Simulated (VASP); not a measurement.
# CoSi2 (Fm-3m) in VASP: a series of runs, part 2 of 2

VASP 6.6.1.

**3. Relaxation of cell and atoms, r2SCAN**

This run uses another cell than the first one, of 12.80 Å³/atom.

The input, POSCAR:

```
CoSi2
1.0
    0.0000000000      2.6780000000      2.6780000000
    2.6780000000      0.0000000000      2.6780000000
    2.6780000000      2.6780000000      0.0000000000
Co Si
1 2
Direct
    0.0000000000      0.0000000000      0.0000000000
    0.2500000000      0.2500000000      0.2500000000
    0.7500000000      0.7500000000      0.7500000000
```

The input, INCAR.step1:

```
ALGO = Normal ; EDIFF = 1E-4
ENCUT = 600 ; GGA = PE
ISMEAR = 0 ; LASPH = True
LCHARG = False ; LREAL = False
LWAVE = True ; NELM = 100
PREC = Accurate ; SIGMA = 0.1
```

The input, INCAR.step2:

```
ALGO = Normal ; EDIFF = 1E-6
EDIFFG = -0.002 ; ENCUT = 600
IBRION = 2 ; ISIF = 3
ISMEAR = 0 ; ISTART = 1
LASPH = True ; LCHARG = False
LMIXTAU = True ; LREAL = False
LWAVE = False ; METAGGA = R2SCAN
NELM = 100 ; NSW = 100
PREC = Accurate ; SIGMA = 0.1
```

The input, KPOINTS:

```
k-points
0
Gamma
  14 14 14
```

Potentials or basis: VASP PAW PBE potentials, release 64 (Co, Si).

Run with:

```sh
cat potpaw_PBE.64/Co/POTCAR potpaw_PBE.64/Si/POTCAR > POTCAR
cp INCAR.step1 INCAR
mpirun -np 1 vasp_std > vasp.out
cp INCAR.step2 INCAR
mpirun -np 1 vasp_std > vasp.out
```

OUTCAR:

```text
EDIFF = 1E-6
   EDIFFG = -0.002
   ENCUT = 600
   IBRION = 2
   ISIF = 3
   ISMEAR = 0
   ISTART = 1
   LASPH = True
   LREAL = False
   METAGGA = R2SCAN
   NELM = 100
   NSW = 100
   PREC = Accurate

 ion  position               nearest neighbor table
   1  0.000  0.000  0.000-   3 2.32   2 2.32   3 2.32   2 2.32   3 2.32   3 2.32   2 2.32   2 2.32

   2  0.250  0.250  0.250-   1 2.32   1 2.32   1 2.32   1 2.32   3 2.68   3 2.68   3 2.68   3 2.68
                             3 2.68   3 2.68
   3  0.750  0.750  0.750-   1 2.32   1 2.32   1 2.32   1 2.32   2 2.68   2 2.68   2 2.68   2 2.68
                             2 2.68   2 2.68

  LATTYP: Found a face centered cubic cell.
 ALAT       =     5.3560000000

  Lattice vectors:

 A1 = (   0.0000000000,   2.6780000000,   2.6780000000)
 A2 = (   2.6780000000,   0.0000000000,   2.6780000000)
 A3 = (   2.6780000000,   2.6780000000,   0.0000000000)

[... 274 lines left out ...]
      5       8.2234      2.00000
      6       8.2234      2.00000
      7      11.8263      0.00000
      8      13.9225      0.00000
      9      13.9225      0.00000
     10      14.0432      0.00000
     11      14.0432      0.00000
     12      14.0432      0.00000
[... 331 lines left out ...]
 k-point    24 :       0.2857    0.1429    0.0000
  band No.  band energies     occupation
      1      -2.4530      2.00000
      2       4.1586      2.00000
      3       6.0906      2.00000
      4       6.1856      2.00000
      5       7.3586      2.00000
      6       8.4235      2.00000
      7       9.3980      2.00000
      8      10.4496      0.08843
      9      11.1396      0.00000
     10      12.6644      0.00000
     11      14.8628      0.00000
     12      15.7371      0.00000

 [... further k-points ...]

------------------------ aborting loop because EDIFF is reached ----------------------------------------

  FORCE on cell =-STRESS in cart. coord.  units (eV):
  Direction    XX          YY          ZZ          XY          YZ          ZX
  --------------------------------------------------------------------------------------
  -------------------------------------------------------------------------------------
  Total       -0.0057031     -0.0057031     -0.0057031     -0.0000000      0.0000000      0.0000000
  in kB       -0.2435880     -0.2435880     -0.2435880     -0.0000000      0.0000000      0.0000000
  external PRESSURE =      -0.2435880 kB  Pullay stress =       0.0000000 kB
[... 18 lines left out ...]
  FREE ENERGIE OF THE ION-ELECTRON SYSTEM (eV)
  ---------------------------------------------------
  free  energy   TOTEN  =       -32.0115556680 eV

  energy  without entropy=      -32.0067381734  energy(sigma->0) =      -32.00914692

 reached required accuracy - stopping structural energy minimisation
```

OUTCAR.step1:

```text
EDIFF = 1E-4
   ENCUT = 600
   GGA = PE
   ISMEAR = 0
[... 588 lines left out ...]
      0.00000      0.00000      0.00000        -0.000000     -0.000000     -0.000000
      1.33900      1.33900      1.33900         0.000000      0.000000     -0.000000
      4.01700      4.01700      4.01700        -0.000000     -0.000000      0.000000
 -----------------------------------------------------------------------------------
    total drift:                                0.000000     -0.000000     -0.000000

  FREE ENERGIE OF THE ION-ELECTRON SYSTEM (eV)
  ---------------------------------------------------
  free  energy   TOTEN  =       -19.2972829008 eV

  energy  without entropy=      -19.2921257095  energy(sigma->0) =      -19.29470431
```

OSZICAR.step1:

```text
N       E                     dE             d eps       ncg     rms          rms(c)
DAV:   1     0.765308580935E+02    0.76531E+02   -0.78272E+03  2496   0.152E+03
DAV:   2    -0.158831262643E+02   -0.92414E+02   -0.86668E+02  2524   0.272E+02
DAV:   3    -0.205992602896E+02   -0.47161E+01   -0.45204E+01  3248   0.704E+01
DAV:   4    -0.207120769736E+02   -0.11282E+00   -0.11255E+00  3016   0.102E+01
DAV:   5    -0.207155162503E+02   -0.34393E-02   -0.34385E-02  3304   0.187E+00    0.144E+01
DAV:   6    -0.243719414387E+02   -0.36564E+01   -0.40826E+01  3180   0.138E+02    0.179E+01
DAV:   7    -0.193031350991E+02    0.50688E+01   -0.17256E+01  3308   0.109E+02    0.346E+00
DAV:   8    -0.193319195120E+02   -0.28784E-01   -0.10728E+00  3012   0.890E+00    0.189E+00
DAV:   9    -0.192972692309E+02    0.34650E-01   -0.10769E-01  3156   0.702E+00    0.444E-01
DAV:  10    -0.192973190829E+02   -0.49852E-04   -0.59633E-03  3116   0.885E-01    0.630E-02
DAV:  11    -0.192972829008E+02    0.36182E-04   -0.28531E-04  2664   0.305E-01
   1 F= -.19297283E+02 E0= -.19294704E+02  d E =-.515719E-02
```

It took 7.6 min on 1 thread of Intel Xeon 6975P-C (Granite Rapids), shared host; peak memory 0.23 GiB.

What came out:

```
Free energy                           : -32.0116 eV
Relaxed volume                        : 12.50 Å³/atom
Relaxed cell                          : a = 3.757 Å, b = 3.757 Å, c = 3.757 Å, α = 60.00°, β = 60.00°, γ = 60.00°
Space group after relaxing (to 0.1 Å) : Fm-3m (No. 225)
Energy gained by relaxing             : 4.3 meV/atom
Ionic steps                           : 3
Pressure after relaxing               : 0.0 GPa
Band gap on the k mesh                : zero (an odd number of electrons rules out a gap without spin polarisation)
```

The path:
| step | energy change (eV) | largest force (eV/Å) | pressure (GPa) | volume (Å³) |
| --- | --- | --- | --- | --- |
| 1 | 0.0000 | 0.0000 | -4.45 | 38.41 |
| 2 | 0.0060 | 0.0000 | 5.97 | 36.47 |
| 3 | -0.0129 | 0.0000 | -0.02 | 37.51 |

Final structure:
```cif
data_structure
_symmetry_space_group_name_H-M 'P 1'
_symmetry_Int_Tables_number 1
_cell_length_a 3.7575
_cell_length_b 3.7575
_cell_length_c 3.7575
_cell_angle_alpha 60.000
_cell_angle_beta 60.000
_cell_angle_gamma 60.000
_cell_volume 37.51
loop_
_atom_site_label
_atom_site_type_symbol
_atom_site_fract_x
_atom_site_fract_y
_atom_site_fract_z
_atom_site_occupancy
Co1 Co 0.00000 0.00000 0.00000 1
Si1 Si 0.25000 0.25000 0.25000 1
Si2 Si 0.75000 0.75000 0.75000 1
```

Caveat: the PAW data sets were made with another functional, which shifts forces and pressure a little; the run has no spin polarisation.

**4. Single point, r2SCAN**

This run uses another cell than the first one, of 12.80 Å³/atom.

POSCAR is that of step 3.

The input, INCAR.step1:

```
SYSTEM = CoSi2
PREC = Accurate
ENCUT = 520
ISMEAR = 0
SIGMA = 0.1
LREAL = .False.
LASPH = .True.
NELM = 100
NBANDS = 16
GGA = PE
ALGO = Normal
EDIFF = 1E-4
LWAVE = .True.
LCHARG = .False.
```

The input, INCAR.step2:

```
SYSTEM = CoSi2
PREC = Accurate
ENCUT = 520
EDIFF = 1E-6
ISMEAR = 0
SIGMA = 0.1
LREAL = .False.
LASPH = .True.
NELM = 100
ALGO = Normal
ISIF = 2
LWAVE = .False.
LCHARG = .False.
METAGGA = R2SCAN
LMIXTAU = .True.
NBANDS = 16
ISTART = 1
```

The input, KPOINTS:

```
Automatic mesh
0
Gamma
  6 6 6
  0 0 0
```

Run with:

```sh
cat potpaw_PBE.64/Co/POTCAR potpaw_PBE.64/Si/POTCAR > POTCAR
cp INCAR.step1 INCAR
mpirun -np 1 vasp_std > vasp.out
cp INCAR.step2 INCAR
mpirun -np 1 vasp_std > vasp.out
```

Run time: 37 s. Hardware: 1 thread of Intel Xeon 6975P-C (Granite Rapids), shared host; peak memory 0.16 GiB.

It converged, with:

| Property | Result |
| --- | --- |
| Free energy | -31.9900 eV |
| Pressure | -4.4 GPa |
| Band gap on the k mesh | zero (an odd number of electrons rules out a gap without spin polarisation) |

Levels at points of the mesh, in eV from the Fermi level:
```csv
k point,band 7,band 8,band 9,band 10,band 11,band 12
"(0.00, 0.00, 0.00)",1.13,3.48,3.48,3.48,3.51,3.51
"(0.50, 0.00, 0.00)",-1.79,-0.66,-0.66,3.05,3.50,3.50
"(0.50, 0.50, 0.00)",-2.07,-2.07,-1.52,1.69,3.06,8.86
```

Caveat: the cell stands under tension; the PAW data sets were made with another functional, which shifts forces and pressure a little; the run has no spin polarisation.

**5. Overview**

```csv
task,cell,k mesh,cutoff (eV),gap on the mesh (eV),pressure (GPa)
single point,"a = 3.758 Å, angles 60.0°, 3 atoms",14 × 14 × 14,520,none,-0.1
relaxation of cell and atoms,"relaxed from a = 3.787 Å, angles 60.0°, 3 atoms",14 × 14 × 14,600,none,0.0
single point,"a = 3.787 Å, angles 60.0°, 3 atoms",6 × 6 × 6,520,none,-4.4
```

Alike in all rows: level r2SCAN; potentials or basis VASP PAW PBE potentials, release 64 (Co, Si); no spin polarisation; smearing gaussian 0.1 eV.

Caveats: the PAW data sets were made with another functional, which shifts forces and pressure a little; the run has no spin polarisation; the cell stands under tension (at least some runs).

Absolute energies hang on the potentials; compare differences alone.
